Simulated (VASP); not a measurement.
# ZrH (Pm-3m) in VASP: further runs, part 2 of 2

VASP 6.6.1.

## (3) Single point, PBE

This run uses another cell than the first one, of 12.75 Å³/atom.

INCAR reads:

```
SYSTEM = ZrH
  PREC = Accurate
  ENCUT = 500
  EDIFF = 1E-6
  ISMEAR = 0
  SIGMA = 0.1
  LREAL = .False.
  LASPH = .True.
  NELM = 120
  ALGO = Normal
  ISIF = 2
  LWAVE = .False.
  LCHARG = .False.
  GGA = PE
  NBANDS = 14
  GGA_COMPAT = .False.
```

KPOINTS reads:

```
regular mesh
0
Gamma
  6 6 6
  0 0 0
```

POSCAR reads:

```
ZrH
1.0
    2.9436441907      0.0000000000      0.0000000000
    0.0000000000      2.9436441907      0.0000000000
    0.0000000000      0.0000000000      2.9436441907
Zr H
1 1
Direct
    0.0000000000      0.0000000000      0.0000000000
    0.5000000000      0.5000000000      0.5000000000
```

Potentials or basis: VASP PAW PBE potentials, release 64 (Zr_sv, H).

On the command line:

```console
> cat potpaw_PBE.64/Zr_sv/POTCAR potpaw_PBE.64/H/POTCAR > POTCAR
> mpirun -np 1 vasp_std > vasp.out
```

OUTCAR:

```text
SYSTEM = ZrH
   PREC = Accurate
   ENCUT = 500
   EDIFF = 1E-6
   ISMEAR = 0
   LREAL = .False.
   LASPH = .True.
   NELM = 120
   ISIF = 2
   GGA = PE

 ion  position               nearest neighbor table
   1  0.000  0.000  0.000-
   2  0.500  0.500  0.500-

  LATTYP: Found a simple cubic cell.
 ALAT       =     2.9436441907

  Lattice vectors:

 A1 = (   2.9436441907,   0.0000000000,   0.0000000000)
 A2 = (   0.0000000000,   2.9436441907,   0.0000000000)
 A3 = (   0.0000000000,   0.0000000000,   2.9436441907)

Analysis of symmetry for initial positions (statically):
=====================================================================
 Subroutine PRICEL returns:
 Original cell was already a primitive cell.

 Routine SETGRP: Setting up the symmetry group for a
 simple cubic supercell.

 Subroutine GETGRP returns: Found 48 space group operations
 (whereof 48 operations were pure point group operations)
 out of a pool of 48 trial point group operations.

The static configuration has the point symmetry O_h .

Analysis of symmetry for dynamics (positions and initial velocities):
=====================================================================
 Subroutine PRICEL returns:
 Original cell was already a primitive cell.

 Routine SETGRP: Setting up the symmetry group for a
 simple cubic supercell.

 Subroutine GETGRP returns: Found 48 space group operations
 (whereof 48 operations were pure point group operations)
 out of a pool of 48 trial point group operations.

The dynamic configuration has the point symmetry O_h .

 Subroutine INISYM returns: Found 48 space group operations
 (whereof 48 operations are pure point group operations),
 and found     1 'primitive' translations

----------------------------------------------------------------------------------------

                                     Primitive cell

  volume of cell :      25.5068

  direct lattice vectors                    reciprocal lattice vectors
     2.943644191  0.000000000  0.000000000     0.339714971  0.000000000  0.000000000
     0.000000000  2.943644191  0.000000000     0.000000000  0.339714971  0.000000000
     0.000000000  0.000000000  2.943644191     0.000000000  0.000000000  0.339714971

  length of vectors
     2.943644191  2.943644191  2.943644191     0.339714971  0.339714971  0.339714971

  position of ions in fractional coordinates (direct lattice)
     0.000000000  0.000000000  0.000000000
     0.500000000  0.500000000  0.500000000

  ion indices of the primitive-cell ions
   primitive index   ion index
                 1           1
                 2           2

----------------------------------------------------------------------------------------

 KPOINTS: regular mesh

Automatic generation of k-mesh.
 Grid dimensions read from file:
 generate k-points for:    6    6    6

 Generating k-lattice:

  Cartesian coordinates                     Fractional coordinates (reciprocal lattice)
     0.056619162  0.000000000  0.000000000     0.166666667  0.000000000  0.000000000
     0.000000000  0.056619162  0.000000000     0.000000000  0.166666667  0.000000000
     0.000000000  0.000000000  0.056619162     0.000000000  0.000000000  0.166666667

  Length of vectors
     0.056619162  0.056619162  0.056619162

  Shift w.r.t. Gamma in fractional coordinates (k-lattice)
     0.000000000  0.000000000  0.000000000

 Subroutine IBZKPT returns following result:
 ===========================================

 Found     20 irreducible k-points:

 Following reciprocal coordinates:
            Coordinates               Weight
  0.000000  0.000000  0.000000      1.000000
  0.166667  0.000000  0.000000      6.000000
  0.333333  0.000000  0.000000      6.000000
  0.500000  0.000000  0.000000      3.000000
  0.166667  0.166667  0.000000     12.000000
  0.333333  0.166667  0.000000     24.000000
[... 12 lines left out ...]
  0.500000  0.500000  0.333333      6.000000
  0.500000  0.500000  0.500000      1.000000
   k-points           NKPTS =     20   k-points in BZ     NKDIM =     20   number of bands    NBANDS=     14
   number of dos      NEDOS =    301   number of ions     NIONS =      2
   total plane-waves  NPLWV =  13824
   dimension x,y,z NGX =    24 NGY =   24 NGZ =   24
   dimension x,y,z NGXF=    48 NGYF=   48 NGZF=   48
   ions per type =               1   1
   NGX,Y,Z   is equivalent  to a cutoff of  13.55, 13.55, 13.55 a.u.
   NGXF,Y,Z  is equivalent  to a cutoff of  27.11, 27.11, 27.11 a.u.
 SYSTEM =  ZrH
   PREC   = accura    normal or accurate (medium, high low for compatibility)
   ISTART =      0    job   : 0-new  1-cont  2-samecut
   ICHARG =      2    charge: 1-file 2-atom 10-const
   ISPIN  =      1    spin polarized calculation?
   LNONCOLLINEAR =      F non collinear calculations
   LSORBIT =      F    spin-orbit coupling
   LASPH  =      T    aspherical Exc in radial PAW
   ENCUT  =  500.0 eV  36.75 Ry    6.06 a.u.   5.37  5.37  5.37*2*pi/ulx,y,z
   NELM   =    120;   NELMIN=  2; NELMDL= -5     # of ELM steps
   EDIFF  = 0.1E-05   stopping-criterion for ELM
   LREAL  =      F    real-space projection
   EDIFFG = 0.1E-04   stopping-criterion for IOM
   NSW    =      0    number of steps for IOM
   IBRION =     -1    ionic relax: 0-MD 1-quasi-New 2-CG
   NFREE  =      0    steps in history (QN), initial steepest desc. (CG)
   ISIF   =      2    stress and relaxation
   ISYM   =      2    0-nonsym 1-usesym 2-fastsym
   POTIM  = 0.5000    time-step for ionic-motion
   TEBEG  =    0.0;   TEEND  =   0.0 temperature during run
   PSTRESS=    0.0 pullay stress
   NELECT =      13.0000    total number of electrons
   NUPDOWN=      -1.0000    fix difference up-down
   EMIN   =  10.00;   EMAX   =-10.00  energy-range for DOS
   EFERMI =   0.00;   METHOD = LEGACY
   ISMEAR =     0;   SIGMA  =   0.10  broadening in eV -4-tet -1-fermi 0-gaus
   EFERMI_NEDOS =   21; number of points for ismear=-14 and -15
   IALGO  =     38    algorithm
   IMIX   =      4    mixing-type and parameters
     AMIX     =   0.40;   BMIX     =  1.00
     AMIX_MAG =   1.60;   BMIX_MAG =  1.00
  volume/ion in A,a.u.               =      12.75        86.06
  Fermi-wavevector in a.u.,A,eV,Ry     =   1.307687  2.471171 23.266596  1.710047
  Thomas-Fermi vector in A             =   2.438405
   LORBIT       =      0    0 simple, 1 ext, 2 COOP (PROOUT), +10 PAW based schemes
   GGA     = PE    functional components
   LHFCALC =     F    Hartree Fock is set to
   AEXX    =    0.0000 exact exchange contribution
   IVDW    =     0    specifies the selected vdW correction
   LEPSILON=     F    determine dielectric tensor
   LRPA    =     F    only Hartree local field effects (RPA)
 non-spin polarized calculation
 Gauss-broadening in eV      SIGMA  =   0.10
  energy-cutoff  :      500.00
  volume of cell :       25.51
 maximum number of plane-waves:       672
 NGX is ok and might be reduce to    24
   NGX = 11   NGY = 11   NGZ = 11

 number of electron      13.0000001 magnetization

 Free energy of the ion-electron system (eV)
  ---------------------------------------------------
  ext. energy  EPLUGINS =         0.00000000
  ---------------------------------------------------
  free energy    TOTEN  =       -11.37175656 eV

  energy without entropy =      -11.36236168  energy(sigma->0) =      -11.36705912

 E-fermi :   8.5244     XC(G=0): -11.1487

 val. band max:        8.4718717736   @ k =   0.5000   0.3333   0.1667
 cond. band min:       8.7780812517   @ k =   0.5000   0.3333   0.1667
 fundamental gap:      0.3062094781
 Fermi energy:         8.5244365806

 k-point     1 :       0.0000    0.0000    0.0000
  band No.  band energies     occupation
      1     -40.0516      2.00000
      2     -17.5475      2.00000
      3     -17.5475      2.00000
      4     -17.5475      2.00000
      5       0.4416      2.00000
      6       6.8230      2.00000
      7       6.8230      2.00000
      8      13.8602      0.00000
      9      13.8602      0.00000
     10      13.8602      0.00000
     11      16.3008      0.00000
     12      19.4823      0.00000
     13      19.4823      0.00000
     14      19.4823      0.00000
[... 309 lines left out ...]
      1     -39.6787      2.00000
      2     -18.3459      2.00000
      3     -18.3459      2.00000
      4     -18.3459      2.00000
      5       6.1175      2.00000
      6       6.5424      2.00000
      7       6.5424      2.00000
      8       6.5424      2.00000
      9      16.0261      0.00000
     10      16.0261      0.00000
     11      18.3328      0.00000
     12      18.3328      0.00000
     13      18.3328      0.00000
     14      24.8796      0.00000

------------------------ aborting loop because EDIFF is reached ----------------------------------------

  FORCE on cell =-STRESS in cart. coord.  units (eV):
  Direction    XX          YY          ZZ          XY          YZ          ZX
  --------------------------------------------------------------------------------------
  -------------------------------------------------------------------------------------
  Total       -0.0112585     -0.0112585     -0.0112585      0.0000000      0.0000000     -0.0000000
  in kB       -0.7071894     -0.7071894     -0.7071894      0.0000000      0.0000000     -0.0000000
  external PRESSURE =      -0.7071894 kB  Pullay stress =       0.0000000 kB

 VOLUME and BASIS-vectors are now :
 -----------------------------------------------------------------------------
  energy-cutoff  :      500.00
  volume of cell :       25.51
      direct lattice vectors                 reciprocal lattice vectors
     2.943644191  0.000000000  0.000000000     0.339714971  0.000000000  0.000000000
     0.000000000  2.943644191  0.000000000     0.000000000  0.339714971  0.000000000
     0.000000000  0.000000000  2.943644191     0.000000000  0.000000000  0.339714971

 POSITION                                       TOTAL-FORCE (eV/Angst)
 -----------------------------------------------------------------------------------
      0.00000      0.00000      0.00000         0.000000      0.000000      0.000000
      1.47182      1.47182      1.47182         0.000000      0.000000      0.000000
 -----------------------------------------------------------------------------------
    total drift:                               -0.000000      0.000000      0.000000

  FREE ENERGIE OF THE ION-ELECTRON SYSTEM (eV)
  ---------------------------------------------------
  free  energy   TOTEN  =       -11.3717565590 eV

  energy  without entropy=      -11.3623616836  energy(sigma->0) =      -11.36705912
```

Run time: 5.1 s. Hardware: 1 thread of Intel Xeon 8481C, shared host; peak memory 0.14 GiB.

What came out:

```
Free energy            : -11.3718 eV
Pressure               : -0.1 GPa
Band gap on the k mesh : zero (an odd number of electrons rules out a gap without spin polarisation)
```

Levels at points of the mesh, in eV from the Fermi level:
```tsv
k point	band 4	band 5	band 6	band 7	band 8	band 9	band 10	band 11
(0.00, 0.00, 0.00)	-26.07	-8.08	-1.70	-1.70	5.34	5.34	5.34	7.78
(0.50, 0.00, 0.00)	-25.97	-4.77	-2.59	-0.82	2.17	2.17	5.67	8.55
(0.50, 0.50, 0.00)	-25.87	-5.99	-0.42	2.97	2.97	3.68	3.68	4.90
(0.50, 0.50, 0.50)	-26.87	-2.41	-1.98	-1.98	-1.98	7.50	7.50	9.81
```

Caveat: an odd number of electrons without spin polarisation forces a metal; a magnetic or distorted state may lie lower.

The gap in the log of VASP goes by the Fermi energy; the results here count the filled bands.